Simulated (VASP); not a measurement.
Write the native input for VASP 6.6.1 that does the following.

| Property | Result |
| --- | --- |
| Task | relaxation of cell and atoms |
| Functional | PBE |
| Potentials or basis | VASP PAW PBE potentials, release 64 (Be, S) |
| Cutoff | 600 eV |
| k mesh | 4 × 4 × 4 |
| Occupations | gaussian, width 0.1 eV |
| Spin | no spin polarisation |
| Dipole correction | no |
| Further INCAR settings | ALGO = Normal; EDIFF = 1e-07; IBRION = 2; EDIFFG = -0.04; NSW = 90; ISIF = 3 |

The structure of BeS3 lies in POSCAR:

```
BeS3
1.0
    0.0000000000      3.4311384582      3.4311384582
    3.4311384582      0.0000000000      3.4311384582
    3.4311384582      3.4311384582      0.0000000000
Be S
1 3
Direct
    0.0000000000      0.0000000000      0.0000000000
    0.5000000000      0.5000000000      0.5000000000
    0.2500000000      0.2500000000      0.2500000000
    0.7500000000      0.7500000000      0.7500000000
```

The input as run:

INCAR

```
SYSTEM = BeS3
PREC     = Accurate       ! precision mode
ENCUT    = 600            ! plane-wave cutoff, eV
EDIFF    = 1E-7           ! SCF threshold, eV
ISMEAR   = 0              ! smearing method
SIGMA    = 0.1            ! smearing width, eV
LREAL    = .False.        ! projectors in reciprocal space
LASPH    = .True.         ! aspherical terms in the spheres
NELM     = 120            ! most SCF steps
ALGO     = Normal         ! electronic algorithm
ISIF     = 3              ! what is computed and relaxed
LWAVE    = .False.        ! write WAVECAR
LCHARG   = .False.        ! write CHGCAR
GGA      = PE             ! functional
IBRION   = 2              ! ionic algorithm
NSW      = 90             ! ionic steps
EDIFFG   = -0.04          ! ionic threshold
GGA_COMPAT= .False.      
NELMIN   = 4
```

KPOINTS

```
regular mesh
0
Gamma
  4 4 4
  0 0 0
```

Potentials or basis: VASP PAW PBE potentials, release 64 (Be, S).

The run is started by

```sh
$ cat potpaw_PBE.64/Be/POTCAR potpaw_PBE.64/S/POTCAR > POTCAR
$ mpirun -np 1 vasp_std > vasp.out
```

Results of the run:

| Property | Result |
| --- | --- |
| Relaxed volume | 14.15 Å³/atom |
| Relaxed cell | a = 4.309 Å, b = 4.309 Å, c = 4.309 Å, α = 60.00°, β = 60.00°, γ = 60.00° |
| Space group after relaxing (to 0.1 Å) | Fm-3m (No. 225) |
| Energy gained by relaxing | 367.5 meV/atom |
| Ionic steps | 4 |
| Pressure after relaxing | 0.1 GPa |
| Band gap on the k mesh | zero (bands 10 and 11 overlap by 1.73 eV) |

Caveat: the k points lie up to 0.45 Å⁻¹ apart in the final cell, too coarse for converged energies and pressures of a metal; the volume moved by over 15 % at a fixed basis, so the end points are rough.

Run time: 67 s on 1 thread of Intel Xeon 8259CL, on a shared host, peak memory 0.24 GiB.
